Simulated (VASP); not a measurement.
# Ga2BAs3 (I-4m2) in VASP: further runs

Aim: see how the results for Ga2BAs3 move with the level of theory and the settings. Levels: PBE, r2SCAN. Tasks: single point.

Program: VASP 6.6.1. These are calculated values, not measurements. Logs are shortened: lines on timing, memory, paths and dates and some standing lists are left out, and cuts for length are marked.

### Step 1. The cell of the first run

The structure is tetragonal, space group I-4m2 (No. 119). Conventional cell: a = 3.808 Å, b = 3.808 Å, c = 16.656 Å, α = 90.00°, β = 90.00°, γ = 90.00°. B (site symmetry -4m2) has 4 As at 2.22 Å within 2.9 Å. Within 2.9 Å of As (site symmetry 2mm) lie 2 B at 2.22 Å and 2 Ga at 2.44 Å. Within 3.2 Å of As (site symmetry -4m2) lie 4 Ga at 2.43 Å. Within 3.2 Å of Ga (site symmetry 2mm) lie 4 As at 2.43 to 2.44 Å.

### Step 2. Single point, PBE

INCAR reads:

```
ALGO     = Normal         # electronic algorithm
EDIFF    = 1E-6           # SCF threshold, eV
ENCUT    = 500            # plane-wave cutoff, eV
GGA      = PE             # functional
GGA_COMPAT= False        
ISIF     = 2              # what is computed and relaxed
ISMEAR   = -1             # smearing method
LASPH    = True           # aspherical terms in the spheres
LCHARG   = False          # write CHGCAR
LREAL    = False          # projectors in reciprocal space
LWAVE    = False          # write WAVECAR
NBANDS   = 31             # bands
NELM     = 120            # most SCF steps
PREC     = Accurate       # precision mode
SIGMA    = 0.02           # smearing width, eV
```

KPOINTS reads:

```
k-points
0
Gamma
  8 8 8
```

POSCAR reads:

```
Ga2BAs3
1.0
   -1.9039610498      1.9039610498      8.3278961498
    1.9039610498     -1.9039610498      8.3278961498
    1.9039610498      1.9039610498     -8.3278961498
B As Ga
1 3 2
Direct
    0.0000000000      0.0000000000      0.0000000000
    0.4320138518      0.9320138518      0.5000000000
    0.7500000000      0.2500000000      0.5000000000
    0.0679861482      0.5679861482      0.5000000000
    0.3403438954      0.3403438954      0.0000000000
    0.6596561046      0.6596561046      0.0000000000
```

Potentials or basis: VASP PAW PBE potentials, release 64 (B, As, Ga_d).

On the command line:

```console
$ cat potpaw_PBE.64/B/POTCAR potpaw_PBE.64/As/POTCAR potpaw_PBE.64/Ga_d/POTCAR > POTCAR
$ mpirun -np 1 vasp_std > vasp.out
```

OUTCAR:

```text
EDIFF = 1E-6
   ENCUT = 500
   GGA = PE
   ISIF = 2
   ISMEAR = -1
   LASPH = True
   LREAL = False
   NELM = 120
   PREC = Accurate

 ion  position               nearest neighbor table
   1  0.000  0.000  0.000-   4 2.22   2 2.22   4 2.22   2 2.22
   2  0.432  0.932  0.500-   1 2.22   1 2.22   5 2.44   5 2.44
   3  0.750  0.250  0.500-   5 2.43   6 2.43   5 2.43   6 2.43
   4  0.068  0.568  0.500-   1 2.22   1 2.22   6 2.44   6 2.44
   5  0.340  0.340  0.000-   3 2.43   3 2.43   2 2.44   2 2.44
   6  0.660  0.660  0.000-   3 2.43   3 2.43   4 2.44   4 2.44

  LATTYP: Found a body centered tetragonal cell.
 ALAT       =     3.8079220996
 C/A-ratio  =     4.3739845154

  Lattice vectors:

 A1 = (  -1.9039610498,   1.9039610498,   8.3278961498)
 A2 = (   1.9039610498,  -1.9039610498,   8.3278961498)
 A3 = (   1.9039610498,   1.9039610498,  -8.3278961498)

Analysis of symmetry for initial positions (statically):
=====================================================================
 Subroutine PRICEL returns:
 Original cell was already a primitive cell.

 Routine SETGRP: Setting up the symmetry group for a
 body centered tetragonal supercell.

 Subroutine GETGRP returns: Found  8 space group operations
 (whereof  8 operations were pure point group operations)
 out of a pool of 16 trial point group operations.

The static configuration has the point symmetry D_2d.

Analysis of symmetry for dynamics (positions and initial velocities):
=====================================================================
 Subroutine PRICEL returns:
 Original cell was already a primitive cell.

 Routine SETGRP: Setting up the symmetry group for a
 body centered tetragonal supercell.

 Subroutine GETGRP returns: Found  8 space group operations
 (whereof  8 operations were pure point group operations)
 out of a pool of 16 trial point group operations.

The dynamic configuration has the point symmetry D_2d.

 Subroutine INISYM returns: Found  8 space group operations
 (whereof  8 operations are pure point group operations),
 and found     1 'primitive' translations

----------------------------------------------------------------------------------------

                                     Primitive cell

  volume of cell :     120.7567

  direct lattice vectors                    reciprocal lattice vectors
[... 91 lines left out ...]
   LSORBIT =      F    spin-orbit coupling
   LASPH  =      T    aspherical Exc in radial PAW
   ENCUT  =  500.0 eV  36.75 Ry    6.06 a.u.  15.96 15.96 15.96*2*pi/ulx,y,z
   NELM   =    120;   NELMIN=  2; NELMDL= -5     # of ELM steps
   EDIFF  = 0.1E-05   stopping-criterion for ELM
   LREAL  =      F    real-space projection
   EDIFFG = 0.1E-04   stopping-criterion for IOM
   NSW    =      0    number of steps for IOM
   IBRION =     -1    ionic relax: 0-MD 1-quasi-New 2-CG
   NFREE  =      0    steps in history (QN), initial steepest desc. (CG)
   ISIF   =      2    stress and relaxation
   ISYM   =      2    0-nonsym 1-usesym 2-fastsym
   POTIM  = 0.5000    time-step for ionic-motion
   TEBEG  =    0.0;   TEEND  =   0.0 temperature during run
   PSTRESS=    0.0 pullay stress
   NELECT =      44.0000    total number of electrons
   NUPDOWN=      -1.0000    fix difference up-down
   EMIN   =  10.00;   EMAX   =-10.00  energy-range for DOS
   EFERMI =   0.00;   METHOD = LEGACY
   ISMEAR =    -1;   SIGMA  =   0.02  broadening in eV -4-tet -1-fermi 0-gaus
   EFERMI_NEDOS =   21; number of points for ismear=-14 and -15
   IALGO  =     38    algorithm
   IMIX   =      4    mixing-type and parameters
     AMIX     =   0.40;   BMIX     =  1.00
     AMIX_MAG =   1.60;   BMIX_MAG =  1.00
  volume/ion in A,a.u.               =      20.13       135.82
  Fermi-wavevector in a.u.,A,eV,Ry     =   1.169289  2.209636 18.602390  1.367237
  Thomas-Fermi vector in A             =   2.305764
   LORBIT       =      0    0 simple, 1 ext, 2 COOP (PROOUT), +10 PAW based schemes
   GGA     = PE    functional components
   LHFCALC =     F    Hartree Fock is set to
   AEXX    =    0.0000 exact exchange contribution
   IVDW    =     0    specifies the selected vdW correction
   LEPSILON=     F    determine dielectric tensor
   LRPA    =     F    only Hartree local field effects (RPA)
 non-spin polarized calculation
  energy-cutoff  :      500.00
  volume of cell :      120.76
 maximum number of plane-waves:      3083
   NGX = 31   NGY = 31   NGZ = 31

 number of electron      43.9999994 magnetization

 Free energy of the ion-electron system (eV)
  ---------------------------------------------------
  ext. energy  EPLUGINS =         0.00000000
  ---------------------------------------------------
  free energy    TOTEN  =       -26.97113385 eV

  energy without entropy =      -26.97113382  energy(sigma->0) =      -26.97113383

 E-fermi :   4.7398     XC(G=0):  -9.7508

 val. band max:        4.5026927285   @ k =   0.0000   0.0000   0.0000
 cond. band min:       4.9624401080   @ k =   0.0000   0.0000   0.0000
 fundamental gap:      0.4597473795
 Fermi energy:         4.7398441326

 k-point     1 :       0.0000    0.0000    0.0000
  band No.  band energies     occupation
      1     -10.6413      2.00000
      2     -10.5832      2.00000
      3     -10.5170      2.00000
      4     -10.5170      2.00000
      5     -10.4899      2.00000
      6     -10.4899      2.00000
[... 805 lines left out ...]
     30      10.8738      0.00000
     31      11.1138      0.00000

 [... further k-points ...]
[... 5 lines left out ...]
  --------------------------------------------------------------------------------------
  -------------------------------------------------------------------------------------
  Total        0.1558736      0.1558736      0.1570245      0.0000000      0.0000000      0.0000000
  in kB        2.0681015      2.0681015      2.0833704      0.0000000      0.0000000      0.0000000
  external PRESSURE =       2.0731911 kB  Pullay stress =       0.0000000 kB

 VOLUME and BASIS-vectors are now :
 -----------------------------------------------------------------------------
  energy-cutoff  :      500.00
  volume of cell :      120.76
      direct lattice vectors                 reciprocal lattice vectors
    -1.903961050  1.903961050  8.327896150     0.000000000  0.262610414  0.060039173
     1.903961050 -1.903961050  8.327896150     0.262610414  0.000000000  0.060039173
     1.903961050  1.903961050 -8.327896150     0.262610414  0.262610414  0.000000000

 POSITION                                       TOTAL-FORCE (eV/Angst)
 -----------------------------------------------------------------------------------
      0.00000      0.00000      0.00000        -0.000000     -0.000000      0.000000
      1.90396      0.00000      7.19553        -0.000000     -0.000000     -0.005745
     -0.00000      1.90396      4.16395        -0.000000     -0.000000      0.000000
      1.90396      0.00000      1.13236         0.000000      0.000000      0.005745
      0.00000      0.00000      5.66870        -0.000000     -0.000000      0.003988
      0.00000      0.00000     10.98710         0.000000      0.000000     -0.003988
 -----------------------------------------------------------------------------------
    total drift:                               -0.000000      0.000000     -0.000000

  FREE ENERGIE OF THE ION-ELECTRON SYSTEM (eV)
  ---------------------------------------------------
  free  energy   TOTEN  =       -26.9711338498 eV

  energy  without entropy=      -26.9711338200  energy(sigma->0) =      -26.97113383
```

Wall time 7.5 min (1 thread of Intel Xeon 6975P-C (Granite Rapids), shared host); peak memory 0.68 GiB.

What came out:

```
Free energy            : -26.9711 eV
Pressure               : 0.2 GPa
Largest force          : 0.006 eV/Å
Band gap on the k mesh : 0.46 eV
```

Forces on the atoms (eV/Å):
```
B    0.000  0.000  0.000
As   0.000  0.000 -0.006
As   0.000  0.000  0.000
As   0.000  0.000  0.006
Ga   0.000  0.000  0.004
Ga   0.000  0.000 -0.004
```

Levels at points of the mesh, in eV from the valence-band top:
| k point | band 18 | band 19 | band 20 | band 21 | band 22 | band 23 | band 24 | band 25 | band 26 | band 27 |
| --- | --- | --- | --- | --- | --- | --- | --- | --- | --- | --- |
| (0.00, 0.00, 0.00) | -1.98 | -1.98 | -0.44 | 0.00 | 0.00 | 0.46 | 0.66 | 1.45 | 2.55 | 2.89 |
| (0.50, 0.00, 0.00) | -3.18 | -2.72 | -1.62 | -1.02 | -0.88 | 0.61 | 1.83 | 2.82 | 3.88 | 4.19 |
| (0.50, 0.50, 0.00) | -3.99 | -3.87 | -3.84 | -3.21 | -3.15 | 1.12 | 1.15 | 2.81 | 2.94 | 3.16 |
| (0.50, 0.50, 0.50) | -3.03 | -1.44 | -1.44 | -0.77 | -0.77 | 0.63 | 1.02 | 2.28 | 2.67 | 3.40 |

Caveat: semilocal functionals underestimate gaps, and a narrow one can read as zero.

### Step 3. Single point, PBE

This run uses another cell than the first one, of 19.52 Å³/atom.

INCAR reads:

```
ALGO = Normal
EDIFF = 1E-6
ENCUT = 500
GGA = PE
GGA_COMPAT = False
ISIF = 2
ISMEAR = -1
LASPH = True
LCHARG = True
LELF = True
LREAL = False
LVHAR = True
LWAVE = False
NBANDS = 31
NELM = 120
PREC = Accurate
SIGMA = 0.02
```

KPOINTS reads:

```
k-points
0
Gamma
  10 10 10
```

POSCAR reads:

```
Ga2BAs3
1.0
   -1.8859870426      1.8859870426      8.2298272131
    1.8859870426     -1.8859870426      8.2298272131
    1.8859870426      1.8859870426     -8.2298272131
B As Ga
1 3 2
Direct
    0.0000000000      0.0000000000      0.0000000000
    0.4311894255      0.9311894255      0.5000000000
    0.7500000000      0.2500000000      0.5000000000
    0.0688105745      0.5688105745      0.5000000000
    0.3399849755      0.3399849755      0.0000000000
    0.6600150245      0.6600150245      0.0000000000
```

Potentials or basis: VASP PAW PBE potentials, release 64 (B, As, Ga_d).

On the command line:

```console
$ cat potpaw_PBE.64/B/POTCAR potpaw_PBE.64/As/POTCAR potpaw_PBE.64/Ga_d/POTCAR > POTCAR
$ mpirun -np 1 vasp_std > vasp.out
```

OUTCAR:

```text
EDIFF = 1E-6
   ENCUT = 500
   GGA = PE
   ISIF = 2
   ISMEAR = -1
   LASPH = True
   LREAL = False
   NELM = 120
   PREC = Accurate

 ion  position               nearest neighbor table
   1  0.000  0.000  0.000-   2 2.20   4 2.20   4 2.20   2 2.20
   2  0.431  0.931  0.500-   1 2.20   1 2.20   5 2.41   5 2.41
   3  0.750  0.250  0.500-   6 2.40   5 2.40   5 2.40   6 2.40
   4  0.069  0.569  0.500-   1 2.20   1 2.20   6 2.41   6 2.41
   5  0.340  0.340  0.000-   3 2.40   3 2.40   2 2.41   2 2.41
   6  0.660  0.660  0.000-   3 2.40   3 2.40   4 2.41   4 2.41

  LATTYP: Found a body centered tetragonal cell.
 ALAT       =     3.7719740852
 C/A-ratio  =     4.3636711320

  Lattice vectors:

 A1 = (  -1.8859870426,   1.8859870426,   8.2298272131)
 A2 = (   1.8859870426,  -1.8859870426,   8.2298272131)
 A3 = (   1.8859870426,   1.8859870426,  -8.2298272131)

Analysis of symmetry for initial positions (statically):
=====================================================================
 Subroutine PRICEL returns:
 Original cell was already a primitive cell.

 Routine SETGRP: Setting up the symmetry group for a
[... 172 lines left out ...]

  energy without entropy =      -26.93805170  energy(sigma->0) =      -26.93805171

 E-fermi :   5.0914     XC(G=0):  -9.8880

 val. band max:        4.7944954996   @ k =   0.0000   0.0000   0.0000
 cond. band min:       5.4063949458   @ k =   0.0000   0.0000   0.0000
 fundamental gap:      0.6118994461
 Fermi energy:         5.0913840961

 k-point     1 :       0.0000    0.0000    0.0000
  band No.  band energies     occupation
      1     -10.4215      2.00000
      2     -10.3541      2.00000
      3     -10.2829      2.00000
      4     -10.2829      2.00000
      5     -10.2527      2.00000
      6     -10.2527      2.00000
[... 805 lines left out ...]
     30      10.3508      0.00000
     31      10.9542      0.00000

 [... further k-points ...]
[... 5 lines left out ...]
  --------------------------------------------------------------------------------------
  -------------------------------------------------------------------------------------
  Total        1.9907520      1.9907520      2.2563727      0.0000000     -0.0000000      0.0000000
  in kB       27.2395316     27.2395316     30.8740284      0.0000000     -0.0000000      0.0000000
  external PRESSURE =      28.4510305 kB  Pullay stress =       0.0000000 kB

 VOLUME and BASIS-vectors are now :
 -----------------------------------------------------------------------------
  energy-cutoff  :      500.00
  volume of cell :      117.09
      direct lattice vectors                 reciprocal lattice vectors
    -1.885987043  1.885987043  8.229827213     0.000000000  0.265113168  0.060754617
     1.885987043 -1.885987043  8.229827213     0.265113168  0.000000000  0.060754617
     1.885987043  1.885987043 -8.229827213     0.265113168  0.265113168  0.000000000

 POSITION                                       TOTAL-FORCE (eV/Angst)
 -----------------------------------------------------------------------------------
      0.00000      0.00000      0.00000         0.000000     -0.000000     -0.000000
      1.88599      0.00000      7.09723        -0.000000      0.000000      0.216245
      0.00000      1.88599      4.11491         0.000000     -0.000000     -0.000000
      1.88599      0.00000      1.13260        -0.000000      0.000000     -0.216245
      0.00000      0.00000      5.59604         0.000000     -0.000000      0.011537
      0.00000      0.00000     10.86362         0.000000     -0.000000     -0.011537
 -----------------------------------------------------------------------------------
    total drift:                               -0.000000      0.000000     -0.000000

  FREE ENERGIE OF THE ION-ELECTRON SYSTEM (eV)
  ---------------------------------------------------
  free  energy   TOTEN  =       -26.9380517062 eV

  energy  without entropy=      -26.9380517049  energy(sigma->0) =      -26.93805171
```

stdout:

```text
POSCAR found type information on POSCAR B AsGa
 POSCAR found :  3 types and       6 ions
 scaLAPACK will be used
 LDA part: xc-table for (Slater+PW92), standard interpolation
 POSCAR, INCAR and KPOINTS ok, starting setup
 FFT: planning ... GRIDC
 FFT: planning ... GRID_SOFT
 FFT: planning ... GRID
 WAVECAR not read
 entering main loop
```

Run time: 14 min. Hardware: 1 thread of Intel Xeon 6975P-C (Granite Rapids), shared host; peak memory 0.78 GiB.

What came out:

- Free energy: -26.9381 eV
- Pressure: 2.8 GPa
- Largest force: 0.216 eV/Å
- Band gap on the k mesh: 0.61 eV

Forces in eV/Å, atoms in the order of the input:
```
B    0.000  0.000  0.000
As   0.000  0.000  0.216
As   0.000  0.000  0.000
As   0.000  0.000 -0.216
Ga   0.000  0.000  0.012
Ga   0.000  0.000 -0.012
```

Stress tensor (GPa, compression positive):
```
2.72 0.00 0.00
0.00 2.72 0.00
0.00 0.00 3.09
```

Levels at points of the mesh, in eV from the valence-band top:
```
           k point  band 19  band 20  band 21  band 22  band 23  band 24  band 25  band 26
(0.00, 0.00, 0.00)    -2.10    -0.41     0.00     0.00     0.61     0.65     1.57     2.55
(0.50, 0.00, 0.00)    -2.74    -1.67    -1.07    -0.94     0.72     1.95     2.96     3.90
(0.50, 0.50, 0.00)    -4.00    -3.97    -3.32    -3.26     1.07     1.16     2.84     3.01
(0.50, 0.50, 0.50)    -1.52    -1.52    -0.82    -0.82     0.63     1.03     2.25     2.68
```

Caveat: semilocal functionals underestimate gaps, and a narrow one can read as zero. A k mesh can miss the band edges.

### Step 4. Single point, r2SCAN

This run uses another cell than the first one, of 19.52 Å³/atom.

POSCAR is that of step 3.

INCAR.step1 reads:

```
SYSTEM = Ga2BAs3
ALGO     = Normal         ! electronic algorithm
EDIFF    = 1E-5           ! SCF threshold, eV
ENCUT    = 550            ! plane-wave cutoff, eV
GGA      = PE             ! functional
GGA_COMPAT= .FALSE.      
ISMEAR   = -1             ! smearing method
LASPH    = .TRUE.         ! aspherical terms in the spheres
LCHARG   = .FALSE.        ! write CHGCAR
LREAL    = .FALSE.        ! projectors in reciprocal space
LWAVE    = .TRUE.         ! write WAVECAR
NBANDS   = 31             ! bands
NELM     = 120            ! most SCF steps
PREC     = Accurate       ! precision mode
SIGMA    = 0.02           ! smearing width, eV
```

INCAR.step2 reads:

```
SYSTEM = Ga2BAs3
ALGO     = Normal         ! electronic algorithm
EDIFF    = 1E-6           ! SCF threshold, eV
ENCUT    = 550            ! plane-wave cutoff, eV
GGA_COMPAT= .FALSE.      
ISIF     = 2              ! what is computed and relaxed
ISMEAR   = -1             ! smearing method
ISTART   = 1            
LASPH    = .TRUE.         ! aspherical terms in the spheres
LCHARG   = .TRUE.         ! write CHGCAR
LELF     = .TRUE.         ! ELF
LMIXTAU  = .TRUE.       
LREAL    = .FALSE.        ! projectors in reciprocal space
LVHAR    = .TRUE.       
LWAVE    = .FALSE.        ! write WAVECAR
METAGGA  = R2SCAN         ! meta-GGA
NBANDS   = 31             ! bands
NELM     = 120            ! most SCF steps
PREC     = Accurate       ! precision mode
SIGMA    = 0.02           ! smearing width, eV
```

KPOINTS reads:

```
k-points
0
G
  8 8 8
  0 0 0
```

On the command line:

```console
$ cat potpaw_PBE.64/B/POTCAR potpaw_PBE.64/As/POTCAR potpaw_PBE.64/Ga_d/POTCAR > POTCAR
$ cp INCAR.step1 INCAR
$ mpirun -np 1 vasp_std > vasp.out
$ cp INCAR.step2 INCAR
$ mpirun -np 1 vasp_std > vasp.out
```

Wall time 50 min (1 thread of Intel Xeon 6975P-C (Granite Rapids), shared host); peak memory 0.9 GiB.

The run converged. Its results:

* Free energy: -75.3669 eV
* Pressure: 0.1 GPa
* Largest force: 0.010 eV/Å
* Band gap on the k mesh: 0.87 eV

Forces in eV/Å, atoms in the order of the input:
```
B    0.000  0.000  0.000
As   0.000  0.000  0.003
As   0.000  0.000  0.000
As   0.000  0.000 -0.003
Ga   0.000  0.000  0.010
Ga   0.000  0.000 -0.010
```

Levels at points of the mesh, in eV from the valence-band top:
| k point | band 18 | band 19 | band 20 | band 21 | band 22 | band 23 | band 24 | band 25 | band 26 | band 27 |
| --- | --- | --- | --- | --- | --- | --- | --- | --- | --- | --- |
| (0.00, 0.00, 0.00) | -2.18 | -2.18 | -0.41 | 0.00 | 0.00 | 0.88 | 0.90 | 1.98 | 2.91 | 3.24 |
| (0.50, 0.00, 0.00) | -3.37 | -2.83 | -1.73 | -1.12 | -0.98 | 0.99 | 2.30 | 3.35 | 4.26 | 4.57 |
| (0.50, 0.50, 0.00) | -4.25 | -4.13 | -4.10 | -3.46 | -3.40 | 1.36 | 1.43 | 3.16 | 3.33 | 3.55 |
| (0.50, 0.50, 0.50) | -2.96 | -1.57 | -1.57 | -0.85 | -0.85 | 0.89 | 1.25 | 2.58 | 2.99 | 4.00 |

Caveat: the PAW data sets were made with another functional, which shifts forces and pressure a little. A k mesh can miss the band edges.

### Step 5. The runs side by side

```tsv
level	cell	k mesh	cutoff (eV)	gap on the mesh (eV)	pressure (GPa)	largest force (eV/Å)
PBE	a = 8.752 Å, angles 154.9, 154.9, 35.8°, 6 atoms, atomic positions A	8 × 8 × 8	500	0.46	0.2	0.01
PBE	a = 8.651 Å, angles 154.8, 154.8, 35.9°, 6 atoms, atomic positions B	10 × 10 × 10	500	0.61	2.8	0.22
r2SCAN	a = 8.651 Å, angles 154.8, 154.8, 35.9°, 6 atoms, atomic positions B	8 × 8 × 8	550	0.87	0.1	0.01
```

Alike in all rows: task single point; potentials or basis VASP PAW PBE potentials, release 64 (B, As, Ga_d); no spin polarisation; smearing fermi-dirac 0.02 eV.

Caveats: semilocal functionals underestimate gaps, and a narrow one can read as zero (at least some runs); the PAW data sets were made with another functional, which shifts forces and pressure a little (at least some runs).

Absolute energies hang on the potentials; compare differences alone.
